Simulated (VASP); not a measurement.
# GdN2 in VASP: single point with PBE

Aim: the single point of GdN2 with PBE.

Program: VASP 6.6.1. These are calculated values, not measurements. Logs are shortened: lines on timing, memory, paths and dates and some standing lists are left out, and cuts for length are marked.

**1. The cell of the first run**

The typed cell holds 3 atoms: a = 3.383 Å, b = 3.383 Å, c = 4.017 Å, α = 90.00°, β = 90.00°, γ = 60.00°.

**2. Single point, PBE**

Input file INCAR:

```
SYSTEM = GdN2
PREC = Accurate
ENCUT = 800
EDIFF = 1E-6
ISMEAR = 0
SIGMA = 0.0175
LREAL = .False.
LASPH = .True.
NELM = 300
ALGO = All
ISIF = 2
LWAVE = .False.
LCHARG = .False.
GGA = PE
NBANDS = 21
GGA_COMPAT = .False.
LMAXMIX = 6
ISEARCH = 1
KPAR = 4
```

Input file KPOINTS:

```
Automatic mesh
0
Gamma
  6 6 5
  0 0 0
```

Input file POSCAR:

```
GdN2
1.0
    1.6914250000      2.9296300000      0.0000000000
   -1.6914250000      2.9296300000      0.0000000000
    0.0000000000      0.0000000000      4.0165600000
N Gd
2 1
Direct
    0.3333000000      0.3334000000      0.5000000000
    0.6666000000      0.6667000000      0.5000000000
    0.0000000000      0.0000000000      0.0000000000
```

Potentials or basis: VASP PAW PBE potentials, release 64 (N, Gd).

Started as:

```console
$ cat potpaw_PBE.64/N/POTCAR potpaw_PBE.64/Gd/POTCAR > POTCAR
$ mpirun -np 4 vasp_std > vasp.out
```

OUTCAR:

```text
SYSTEM = GdN2
   PREC = Accurate
   ENCUT = 800
   EDIFF = 1E-6
   ISMEAR = 0
   LREAL = .False.
   LASPH = .True.
   NELM = 300
   ISIF = 2
   GGA = PE

 ion  position               nearest neighbor table
   1  0.333  0.333  0.500-
   2  0.667  0.667  0.500-
   3  0.000  0.000  0.000-

  LATTYP: Found a hexagonal cell.
 ALAT       =     3.3828465037
 C/A-ratio  =     1.1873314369

  Lattice vectors:

 A1 = (   1.6914250000,  -2.9296300000,   0.0000000000)
 A2 = (   1.6914250000,   2.9296300000,   0.0000000000)
 A3 = (   0.0000000000,   0.0000000000,   4.0165600000)

Analysis of symmetry for initial positions (statically):
=====================================================================
 Subroutine PRICEL returns:
 Original cell was already a primitive cell.

 Routine SETGRP: Setting up the symmetry group for a
 hexagonal supercell.

 Subroutine GETGRP returns: Found  4 space group operations
 (whereof  4 operations were pure point group operations)
 out of a pool of 24 trial point group operations.

The static configuration has the point symmetry C_2v.

Analysis of symmetry for dynamics (positions and initial velocities):
=====================================================================
 Subroutine PRICEL returns:
 Original cell was already a primitive cell.

 Routine SETGRP: Setting up the symmetry group for a
 hexagonal supercell.

 Subroutine GETGRP returns: Found  4 space group operations
 (whereof  4 operations were pure point group operations)
 out of a pool of 24 trial point group operations.

The dynamic configuration has the point symmetry C_2v.

 Subroutine INISYM returns: Found  4 space group operations
 (whereof  4 operations are pure point group operations),
 and found     1 'primitive' translations

----------------------------------------------------------------------------------------

                                     Primitive cell

  volume of cell :      39.8061

  direct lattice vectors                    reciprocal lattice vectors
     1.691425000  2.929630000  0.000000000     0.295608732  0.170670016  0.000000000
    -1.691425000  2.929630000  0.000000000    -0.295608732  0.170670016  0.000000000
     0.000000000  0.000000000  4.016560000     0.000000000  0.000000000  0.248969267

  length of vectors
     3.382846504  3.382846504  4.016560000     0.341339680  0.341339680  0.248969267

  position of ions in fractional coordinates (direct lattice)
     0.333300000  0.333400000  0.500000000
     0.666600000  0.666700000  0.500000000
     0.000000000  0.000000000  0.000000000

  ion indices of the primitive-cell ions
   primitive index   ion index
                 1           1
                 2           2
                 3           3

----------------------------------------------------------------------------------------

 KPOINTS: Automatic mesh

Automatic generation of k-mesh.
 Grid dimensions read from file:
 generate k-points for:    6    6    5

 Generating k-lattice:

  Cartesian coordinates                     Fractional coordinates (reciprocal lattice)
     0.049268122  0.028445003  0.000000000     0.166666667  0.000000000  0.000000000
    -0.049268122  0.028445003  0.000000000     0.000000000  0.166666667  0.000000000
     0.000000000  0.000000000  0.049793853     0.000000000  0.000000000  0.200000000

  Length of vectors
     0.056889947  0.056889947  0.049793853

  Shift w.r.t. Gamma in fractional coordinates (k-lattice)
     0.000000000  0.000000000  0.000000000

 Subroutine IBZKPT returns following result:
 ===========================================

 Found     39 irreducible k-points:

 Following reciprocal coordinates:
            Coordinates               Weight
  0.000000  0.000000  0.000000      1.000000
  0.166667  0.000000  0.000000      4.000000
  0.166667  0.166667  0.000000      2.000000
  0.333333  0.000000  0.000000      4.000000
  0.333333  0.333333  0.000000      2.000000
  0.500000  0.000000  0.000000      2.000000
[... 16 lines left out ...]
  0.500000  0.166667  0.200000      8.000000
  0.333333  0.500000  0.200000      8.000000
 [... further k-points ...]
   k-points           NKPTS =     39   k-points in BZ     NKDIM =     39   number of bands    NBANDS=     21
   number of dos      NEDOS =    301   number of ions     NIONS =      3
   total plane-waves  NPLWV =  40960
   dimension x,y,z NGX =    32 NGY =   32 NGZ =   40
   dimension x,y,z NGXF=    64 NGYF=   64 NGZF=   80
   ions per type =               2   1
   NGX,Y,Z   is equivalent  to a cutoff of  15.73, 15.73, 16.56 a.u.
   NGXF,Y,Z  is equivalent  to a cutoff of  31.45, 31.45, 33.11 a.u.
 SYSTEM =  GdN2
   PREC   = accura    normal or accurate (medium, high low for compatibility)
   ISTART =      0    job   : 0-new  1-cont  2-samecut
   ICHARG =      2    charge: 1-file 2-atom 10-const
   ISPIN  =      1    spin polarized calculation?
   LNONCOLLINEAR =      F non collinear calculations
   LSORBIT =      F    spin-orbit coupling
   LASPH  =      T    aspherical Exc in radial PAW
   ENCUT  =  800.0 eV  58.80 Ry    7.67 a.u.   7.80  7.80  9.26*2*pi/ulx,y,z
   NELM   =    300;   NELMIN=  2; NELMDL= -5     # of ELM steps
   EDIFF  = 0.1E-05   stopping-criterion for ELM
   LREAL  =      F    real-space projection
   EDIFFG = 0.1E-04   stopping-criterion for IOM
   NSW    =      0    number of steps for IOM
   IBRION =     -1    ionic relax: 0-MD 1-quasi-New 2-CG
   NFREE  =      0    steps in history (QN), initial steepest desc. (CG)
   ISIF   =      2    stress and relaxation
   ISYM   =      2    0-nonsym 1-usesym 2-fastsym
   POTIM  = 0.5000    time-step for ionic-motion
   TEBEG  =    0.0;   TEEND  =   0.0 temperature during run
   PSTRESS=    0.0 pullay stress
   NELECT =      28.0000    total number of electrons
   NUPDOWN=      -1.0000    fix difference up-down
   EMIN   =  10.00;   EMAX   =-10.00  energy-range for DOS
   EFERMI =   0.00;   METHOD = LEGACY
   ISMEAR =     0;   SIGMA  =   0.02  broadening in eV -4-tet -1-fermi 0-gaus
   EFERMI_NEDOS =   21; number of points for ismear=-14 and -15
   IALGO  =     58    algorithm
   IMIX   =      4    mixing-type and parameters
     AMIX     =   0.40;   BMIX     =  1.00
     AMIX_MAG =   1.60;   BMIX_MAG =  1.00
  volume/ion in A,a.u.               =      13.27        89.54
  Fermi-wavevector in a.u.,A,eV,Ry     =   1.455943  2.751333 28.841206  2.119769
  Thomas-Fermi vector in A             =   2.572918
   LORBIT       =      0    0 simple, 1 ext, 2 COOP (PROOUT), +10 PAW based schemes
   GGA     = PE    functional components
   LHFCALC =     F    Hartree Fock is set to
   AEXX    =    0.0000 exact exchange contribution
   IVDW    =     0    specifies the selected vdW correction
   LEPSILON=     F    determine dielectric tensor
   LRPA    =     F    only Hartree local field effects (RPA)
 non-spin polarized calculation
 Gauss-broadening in eV      SIGMA  =   0.02
  energy-cutoff  :      800.00
  volume of cell :       39.81
 maximum number of plane-waves:      2071
   NGX = 15   NGY = 15   NGZ = 19

 number of electron      28.0000003 magnetization

 Free energy of the ion-electron system (eV)
  ---------------------------------------------------
  ext. energy  EPLUGINS =         0.00000000
  ---------------------------------------------------
  free energy    TOTEN  =       -19.18493802 eV

  energy without entropy =      -19.17971055  energy(sigma->0) =      -19.18232428

 E-fermi :   4.9184     XC(G=0): -11.6303

 val. band max:        4.9113527008   @ k =   0.0000   0.0000   0.4000
 cond. band min:       4.9181404785   @ k =  -0.3333   0.3333   0.2000
 fundamental gap:      0.0067877777
 Fermi energy:         4.9184473978

 k-point     1 :       0.0000    0.0000    0.0000
  band No.  band energies     occupation
      1     -37.3539      2.00000
      2     -15.3384      2.00000
      3     -14.9047      2.00000
      4     -14.9043      2.00000
      5     -12.6978      2.00000
      6      -4.4166      2.00000
[... 13 lines left out ...]
     20       6.1236      0.00000
     21       8.7419      0.00000

 k-point     2 :       0.1667    0.0000    0.0000
  band No.  band energies     occupation
      1     -37.3254      2.00000
      2     -15.3064      2.00000
      3     -15.2793      2.00000
      4     -14.9743      2.00000
      5     -12.2375      2.00000
      6      -5.5513      2.00000
[... 13 lines left out ...]
     20       6.5203      0.00000
     21       8.1178      0.00000

 k-point     3 :       0.1667    0.1667    0.0000
  band No.  band energies     occupation
      1     -37.3254      2.00000
      2     -15.3066      2.00000
      3     -15.2793      2.00000
      4     -14.9741      2.00000
      5     -12.2375      2.00000
      6      -5.5518      2.00000
[... 13 lines left out ...]
     20       6.5170      0.00000
     21       8.1221      0.00000

 k-point     4 :       0.3333    0.0000    0.0000
  band No.  band energies     occupation
      1     -37.2678      2.00000
      2     -15.9469      2.00000
      3     -15.1581      2.00000
      4     -15.1102      2.00000
      5     -11.2005      2.00000
      6      -7.4629      2.00000
[... 13 lines left out ...]
     20       7.5319      0.00000
     21       8.8066      0.00000

 k-point     5 :       0.3333    0.3333    0.0000
  band No.  band energies     occupation
      1     -37.2678      2.00000
      2     -15.9471      2.00000
      3     -15.1581      2.00000
      4     -15.1099      2.00000
      5     -11.2003      2.00000
      6      -7.4640      2.00000
[... 13 lines left out ...]
     20       7.5303      0.00000
     21       8.8034      0.00000

 k-point     6 :       0.5000    0.0000    0.0000
  band No.  band energies     occupation
      1     -37.2386      2.00000
      2     -16.2248      2.00000
      3     -15.1764      2.00000
      4     -15.0961      2.00000
      5     -10.2565      2.00000
      6      -8.7421      2.00000
[... 13 lines left out ...]
     20       9.8167      0.00000
     21       9.4024      0.00000

 k-point     7 :       0.5000    0.5000    0.0000
  band No.  band energies     occupation
      1     -37.2386      2.00000
      2     -16.2250      2.00000
      3     -15.1761      2.00000
      4     -15.0961      2.00000
      5     -10.2553      2.00000
      6      -8.7443      2.00000
[... 13 lines left out ...]
     20       8.1119      0.00000
     21       9.7559      0.00000
[... 291 lines left out ...]
      1     -37.2362      2.00000
      2     -16.1639      2.00000
      3     -15.1940      2.00000
      4     -15.1652      2.00000
      5     -10.4529      2.00000
      6      -8.6038      2.00000
[... 13 lines left out ...]
     20       8.1889      0.00000
     21      10.3750      0.00000

 k-point    21 :       0.3333    0.1667    0.2000
  band No.  band energies     occupation
      1     -37.2796      2.00000
      2     -15.7106      2.00000
      3     -15.3421      2.00000
      4     -15.1372      2.00000
      5     -11.3785      2.00000
      6      -6.9122      2.00000
[... 13 lines left out ...]
     20       7.5382      0.00000
     21       8.2728      0.00000

 k-point    22 :      -0.1667    0.1667    0.2000
  band No.  band energies     occupation
      1     -37.2796      2.00000
      2     -15.7105      2.00000
      3     -15.3421      2.00000
      4     -15.1375      2.00000
      5     -11.3786      2.00000
      6      -6.9114      2.00000
[... 13 lines left out ...]
     20       7.5934      0.00000
     21       8.1933      0.00000

 k-point    23 :       0.5000    0.1667    0.2000
  band No.  band energies     occupation
      1     -37.2362      2.00000
      2     -16.0131      2.00000
      3     -15.3511      2.00000
      4     -15.1945      2.00000
      5     -10.4963      2.00000
      6      -8.4579      2.00000
[... 13 lines left out ...]
     20       8.6075      0.00000
     21       9.3184      0.00000

 k-point    24 :       0.3333    0.5000    0.2000
  band No.  band energies     occupation
      1     -37.2362      2.00000
      2     -16.0133      2.00000
      3     -15.3509      2.00000
      4     -15.1945      2.00000
      5     -10.4957      2.00000
      6      -8.4590      2.00000
[... 13 lines left out ...]
     20       8.6179      0.00000
     21       9.1810      0.00000

 [... further k-points ...]
[... 5 lines left out ...]
  --------------------------------------------------------------------------------------
  -------------------------------------------------------------------------------------
  Total       -0.6284961     -0.6276397     -9.9348060      0.0000000      0.0000000      0.0000000
  in kB      -25.2966717    -25.2622035   -399.8712674      0.0000000      0.0000000      0.0000000
  external PRESSURE =    -150.1433809 kB  Pullay stress =       0.0000000 kB

 VOLUME and BASIS-vectors are now :
 -----------------------------------------------------------------------------
  energy-cutoff  :      800.00
  volume of cell :       39.81
      direct lattice vectors                 reciprocal lattice vectors
     1.691425000  2.929630000  0.000000000     0.295608732  0.170670016  0.000000000
    -1.691425000  2.929630000  0.000000000    -0.295608732  0.170670016  0.000000000
     0.000000000  0.000000000  4.016560000     0.000000000  0.000000000  0.248969267

 POSITION                                       TOTAL-FORCE (eV/Angst)
 -----------------------------------------------------------------------------------
     -0.00017      1.95318      2.00828        -0.000034      0.004102      0.000000
     -0.00017      3.90608      2.00828        -0.000034     -0.004102      0.000000
      0.00000      0.00000      0.00000         0.000069     -0.000000      0.000000
 -----------------------------------------------------------------------------------
    total drift:                                0.000166      0.000000     -0.000000

  FREE ENERGIE OF THE ION-ELECTRON SYSTEM (eV)
  ---------------------------------------------------
  free  energy   TOTEN  =       -19.1849380212 eV

  energy  without entropy=      -19.1797054338  energy(sigma->0) =      -19.18232173
```

Wall time 1.9 min (4 MPI ranks of Intel Xeon Platinum 8488C (Sapphire Rapids), shared host); peak memory 0.28 GiB.

What came out:

```
Free energy            : -19.1849 eV
Pressure               : -15.0 GPa
Largest force          : 0.004 eV/Å
Band gap on the k mesh : zero (bands 14 and 15 overlap by 0.20 eV)
```

Forces in eV/Å, atoms in the order of the input:
```
N    0.000  0.004  0.000
N    0.000 -0.004  0.000
Gd   0.000  0.000  0.000
```

Stress tensor (GPa, compression positive):
```
 -2.53   0.00   0.00
  0.00  -2.53   0.00
  0.00   0.00 -39.99
```

Levels at points of the mesh, in eV from the Fermi level:
| k point | band 11 | band 12 | band 13 | band 14 | band 15 | band 16 | band 17 | band 18 |
| --- | --- | --- | --- | --- | --- | --- | --- | --- |
| (0.00, 0.00, 0.00) | -0.42 | -0.42 | -0.16 | -0.07 | -0.07 | 0.02 | 0.24 | 0.39 |
| (0.50, 0.00, 0.00) | -0.26 | -0.23 | 0.02 | 0.05 | 0.10 | 0.23 | 0.40 | 0.42 |
| (0.50, 0.50, 0.00) | -0.26 | -0.24 | 0.02 | 0.05 | 0.10 | 0.23 | 0.40 | 0.42 |

Caveat: the stress differs along the axes, from -40 to -3 GPa; spin-orbit coupling is left out, which moves the levels of the heavy elements; the run has no spin polarisation; semilocal functionals describe open f shells poorly, which spoils levels, moments and volumes.
